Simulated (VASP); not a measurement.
# MgSe (I4mm) in VASP: further runs, part 2 of 2

VASP 6.6.1. The steps go on from the part before.

### 3 Single point, PBE

The input, INCAR:

```
ALGO = Normal ; EDIFF = 1E-6
ENCUT = 600 ; GGA = PE
GGA_COMPAT = F ; ISIF = 2
ISMEAR = 0 ; LASPH = T
LCHARG = T ; LELF = T
LREAL = F ; LVHAR = T
LWAVE = F ; NBANDS = 11
NELM = 120 ; PREC = Accurate
SIGMA = 0.01
```

The input, KPOINTS:

```
k-points
0
Gamma
  6 6 6
```

The input, POSCAR:

```
MgSe
1.0
    0.0000000000      2.7255000000      2.7255000000
    2.7255000000      0.0000000000      2.7255000000
    2.7255000000      2.7255000000      0.0000000000
Mg Se
1 1
Direct
    0.0000000000      0.0000000000      0.0000000000
    0.4908273711      0.5091726289      0.5091726289
```

Potentials or basis: VASP PAW PBE potentials, release 64 (Mg, Se).

Command:

```sh
> cat potpaw_PBE.64/Mg/POTCAR potpaw_PBE.64/Se/POTCAR > POTCAR
> mpirun -np 1 vasp_std > vasp.out
```

OUTCAR:

```text
EDIFF = 1E-6
   ENCUT = 600
   GGA = PE
   ISIF = 2
   ISMEAR = 0
   LASPH = T
   LREAL = F
   NELM = 120
   PREC = Accurate

 ion  position               nearest neighbor table
   1  0.000  0.000  0.000-   2 2.68   2 2.73   2 2.73   2 2.73   2 2.73   2 2.78
   2  0.491  0.509  0.509-   1 2.68   1 2.73   1 2.73   1 2.73   1 2.73   1 2.78

  LATTYP: Found a face centered cubic cell.
 ALAT       =     5.4510000000

  Lattice vectors:

[... 522 lines left out ...]

------------------------ aborting loop because EDIFF is reached ----------------------------------------

  FORCE on cell =-STRESS in cart. coord.  units (eV):
  Direction    XX          YY          ZZ          XY          YZ          ZX
  --------------------------------------------------------------------------------------
  -------------------------------------------------------------------------------------
  Total        0.5484543      0.4851869      0.4851869      0.0000000      0.0000000      0.0000000
  in kB       21.7011374     19.1977817     19.1977817      0.0000000      0.0000000      0.0000000
  external PRESSURE =      20.0322336 kB  Pullay stress =       0.0000000 kB

 VOLUME and BASIS-vectors are now :
 -----------------------------------------------------------------------------
  energy-cutoff  :      600.00
  volume of cell :       40.49
      direct lattice vectors                 reciprocal lattice vectors
     0.000000000  2.725500000  2.725500000    -0.183452578  0.183452578  0.183452578
     2.725500000  0.000000000  2.725500000     0.183452578 -0.183452578  0.183452578
     2.725500000  2.725500000  0.000000000     0.183452578  0.183452578 -0.183452578

 POSITION                                       TOTAL-FORCE (eV/Angst)
 -----------------------------------------------------------------------------------
      0.00000      0.00000      0.00000         0.125859      0.000000      0.000000
      2.77550      2.72550      2.72550        -0.125859      0.000000      0.000000
 -----------------------------------------------------------------------------------
    total drift:                               -0.000001     -0.000000     -0.000000

  FREE ENERGIE OF THE ION-ELECTRON SYSTEM (eV)
  ---------------------------------------------------
  free  energy   TOTEN  =        -7.4755110871 eV

  energy  without entropy=       -7.4755110871  energy(sigma->0) =       -7.47551109
```

Run time: 8.9 s. Hardware: 1 thread of Intel Xeon Platinum 8559C (Emerald Rapids), shared host; peak memory 0.17 GiB.

What came out:

| Property | Result |
| --- | --- |
| Free energy | -7.4755 eV |
| Pressure | 2.0 GPa |
| Largest force | 0.126 eV/Å |
| Band gap on the k mesh | 1.80 eV, indirect (least direct gap 2.60 eV) |

Forces in eV/Å, atoms in the order of the input:
```
Mg   0.126  0.000  0.000
Se  -0.126  0.000  0.000
```

A k mesh can miss the band edges. PBE gaps usually lie below the measured ones, often by a third to a half.

### 4 Single point, PBE

The input, INCAR:

```
PREC     = Accurate       # precision mode
ENCUT    = 600            # plane-wave cutoff, eV
EDIFF    = 1E-6           # SCF threshold, eV
ISMEAR   = 0              # smearing method
SIGMA    = 0.01           # smearing width, eV
LREAL    = False          # projectors in reciprocal space
LASPH    = True           # aspherical terms in the spheres
NELM     = 120            # most SCF steps
ALGO     = Normal         # electronic algorithm
ISIF     = 2              # what is computed and relaxed
LWAVE    = False          # write WAVECAR
LCHARG   = True           # write CHGCAR
GGA      = PE             # functional
LELF     = True           # ELF
LVHAR    = True         
NBANDS   = 11             # bands
GGA_COMPAT= False
```

The input, KPOINTS:

```
Automatic mesh
0
Gamma
  6 6 6
```

POSCAR, as its differences from that of step 3:

```diff
@@ -9,2 +9,2 @@
     0.0000000000      0.0000000000      0.0000000000
-    0.4908273711      0.5091726289      0.5091726289
+    0.4816547422      0.5183452578      0.5183452578
```

Potentials or basis: VASP PAW PBE potentials, release 64 (Mg, Se).

Command:

```sh
> cat potpaw_PBE.64/Mg/POTCAR potpaw_PBE.64/Se/POTCAR > POTCAR
> mpirun -np 1 vasp_std > vasp.out
```

OUTCAR:

```text
PREC = Accurate
   ENCUT = 600
   EDIFF = 1E-6
   ISMEAR = 0
   LREAL = False
   LASPH = True
   NELM = 120
   ISIF = 2
   GGA = PE

 ion  position               nearest neighbor table
   1  0.000  0.000  0.000-   2 2.63   2 2.73   2 2.73   2 2.73   2 2.73   2 2.83
   2  0.482  0.518  0.518-   1 2.63   1 2.73   1 2.73   1 2.73   1 2.73   1 2.83

  LATTYP: Found a face centered cubic cell.
 ALAT       =     5.4510000000

  Lattice vectors:

 A1 = (   0.0000000000,   2.7255000000,   2.7255000000)
[... 522 lines left out ...]
------------------------ aborting loop because EDIFF is reached ----------------------------------------

  FORCE on cell =-STRESS in cart. coord.  units (eV):
  Direction    XX          YY          ZZ          XY          YZ          ZX
  --------------------------------------------------------------------------------------
  -------------------------------------------------------------------------------------
  Total        0.7250071      0.4711211      0.4711211      0.0000000      0.0000000      0.0000000
  in kB       28.6869423     18.6412315     18.6412315      0.0000000      0.0000000      0.0000000
  external PRESSURE =      21.9898017 kB  Pullay stress =       0.0000000 kB

 VOLUME and BASIS-vectors are now :
 -----------------------------------------------------------------------------
  energy-cutoff  :      600.00
  volume of cell :       40.49
      direct lattice vectors                 reciprocal lattice vectors
     0.000000000  2.725500000  2.725500000    -0.183452578  0.183452578  0.183452578
     2.725500000  0.000000000  2.725500000     0.183452578 -0.183452578  0.183452578
     2.725500000  2.725500000  0.000000000     0.183452578  0.183452578 -0.183452578

 POSITION                                       TOTAL-FORCE (eV/Angst)
 -----------------------------------------------------------------------------------
      0.00000      0.00000      0.00000         0.262545      0.000000      0.000000
      2.82550      2.72550      2.72550        -0.262545      0.000000      0.000000
 -----------------------------------------------------------------------------------
    total drift:                                0.000008     -0.000000     -0.000000

  FREE ENERGIE OF THE ION-ELECTRON SYSTEM (eV)
  ---------------------------------------------------
  free  energy   TOTEN  =        -7.4658735255 eV

  energy  without entropy=       -7.4658735255  energy(sigma->0) =       -7.46587353
```

OSZICAR:

```text
N       E                     dE             d eps       ncg     rms          rms(c)
DAV:   1     0.256395321456E+02    0.25640E+02   -0.36870E+03   676   0.653E+02
DAV:   2    -0.608171074099E+01   -0.31721E+02   -0.29813E+02   844   0.985E+01
DAV:   3    -0.776101357999E+01   -0.16793E+01   -0.16766E+01   829   0.245E+01
DAV:   4    -0.776997810727E+01   -0.89645E-02   -0.89641E-02   753   0.215E+00
DAV:   5    -0.777003341565E+01   -0.55308E-04   -0.55308E-04   805   0.171E-01    0.300E+00
DAV:   6    -0.750952469329E+01    0.26051E+00   -0.45177E-01   738   0.253E+00    0.190E+00
DAV:   7    -0.746631297399E+01    0.43212E-01   -0.21095E-01   762   0.185E+00    0.949E-01
DAV:   8    -0.746596731468E+01    0.34566E-03   -0.10000E-02   762   0.531E-01    0.258E-01
DAV:   9    -0.746586430559E+01    0.10301E-03   -0.30871E-04   771   0.941E-02    0.116E-01
DAV:  10    -0.746587653165E+01   -0.12226E-04   -0.13104E-04   753   0.499E-02    0.244E-02
DAV:  11    -0.746587335317E+01    0.31785E-05   -0.18452E-05   765   0.174E-02    0.562E-03
DAV:  12    -0.746587352552E+01   -0.17235E-06   -0.57077E-07   441   0.458E-03
   1 F= -.74658735E+01 E0= -.74658735E+01  d E =-.208362E-15
```

Wall time 9.3 s (1 thread of Intel Xeon Platinum 8559C (Emerald Rapids), shared host); peak memory 0.18 GiB.

What came out:

- Free energy: -7.4659 eV
- Pressure: 2.2 GPa
- Largest force: 0.263 eV/Å
- Band gap on the k mesh: 1.80 eV, indirect (least direct gap 2.60 eV)

Forces on the atoms (eV/Å):
```
Mg   0.263  0.000  0.000
Se  -0.263  0.000  0.000
```
